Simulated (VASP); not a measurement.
Runs of VASP 6.6.1 on SiS5. The structure is that of space group P6/mmm (No. 191), or close to it. The cells are those of the table. The cell was generated, and may not be a known phase.

```tsv
task	cell	k mesh	gap on the mesh (eV)	pressure (GPa)	relaxed volume (Å³/atom)
single point	a = 6.539, b = 6.539, c = 3.219 Å, angles 90.0, 90.0, 120.0°, 6 atoms	6 × 6 × 4	none	0.1	-
relaxation of cell and atoms	relaxed from a = 6.539, b = 6.539, c = 3.219 Å, angles 90.0, 90.0, 120.0°, 6 atoms	3 × 3 × 6	none	0.1	19.64
single point	a = 5.912, b = 5.912, c = 4.703 Å, angles 90.0, 90.0, 120.0°, 6 atoms	3 × 3 × 4	none	-10.3	-
single point	a = 6.569, b = 6.569, c = 3.168 Å, angles 90.0, 90.0, 120.0°, 6 atoms	3 × 3 × 6	none	(a)	-
relaxation of cell and atoms	relaxed from a = 5.566, b = 5.566, c = 3.999 Å, angles 90.0, 90.0, 120.0°, 6 atoms	6 × 6 × 4	none	0.0	21.62
```

Alike in all rows: level PBE; potentials or basis VASP PAW PBE potentials, release 64 (Si, S); no spin polarisation; cutoff (eV) 500; smearing gaussian 0.1 eV.

Problem. Estimate the missing entries.

Solution. (a) -0.2.

Caveats: all runs use coarse meshes; the volume moved by over 15 % at a fixed basis, so the end points are rough (at least some runs).

A gap of «none» marks levels without a gap at the run's occupations.

Wall time of the runs with 6 atoms in the input: PBE single point (3 runs), 23 to 41 s each; PBE cell relaxation (2 runs), 65 s to 14 min each. They ran on one MPI rank of Intel Xeon (Emerald Rapids) or Intel Xeon 8481C. Launch command: `mpirun -np 1 vasp_std > vasp.out`. The times give a sense of scale, and aren't a controlled comparison. The hosts were shared with other jobs, which can slow a run.
